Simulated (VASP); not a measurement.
A run of VASP 6.6.1:

File POSCAR:

```
Rb
1.0
    2.8000000000      2.8000000000      2.8000000000
   -2.8000000000      2.8000000000      2.8000000000
   -2.8000000000     -2.8000000000      2.8000000000
Rb
1
Direct
    0.0000000000      0.0000000000      0.0000000000
```

Contents of INCAR.step1:

```
SYSTEM = Rb
PREC = Accurate ; ENCUT = 600
ISMEAR = 1 ; SIGMA = 0.1
LREAL = .FALSE. ; LASPH = .TRUE.
NELM = 80 ; GGA = PE
ALGO = Normal ; EDIFF = 1E-4
LWAVE = .TRUE. ; LCHARG = .FALSE.
```

INCAR.step2

```
SYSTEM = Rb
PREC = Accurate ; ENCUT = 600
EDIFF = 1E-7 ; ISMEAR = 1
SIGMA = 0.1 ; LREAL = .FALSE.
LASPH = .TRUE. ; NELM = 80
ALGO = Normal ; ISIF = 3
LWAVE = .FALSE. ; LCHARG = .FALSE.
METAGGA = R2SCAN ; LMIXTAU = .TRUE.
IBRION = 2 ; NSW = 80
EDIFFG = -0.02 ; ISTART = 1
```

File KPOINTS:

```
regular mesh
0
G
  7 7 7
  0 0 0
```

Potentials or basis: VASP PAW PBE potentials, release 64 (Rb_sv).

Launch:

```console
$ cat potpaw_PBE.64/Rb_sv/POTCAR > POTCAR
$ cp INCAR.step1 INCAR
$ mpirun -np 1 vasp_std > vasp.out
$ cp INCAR.step2 INCAR
$ mpirun -np 1 vasp_std > vasp.out
```

Hardware: 1 thread of AMD EPYC 7R43 64-Core Processor (Zen 3), on a shared host.

**Question.** Estimate the wall time of this run.

**Answer.** It took 4.8 min on 1 thread of AMD EPYC 7R43 64-Core Processor (Zen 3), on a shared host, peak memory 0.23 GiB. Counts: k points 20, ion steps 3.
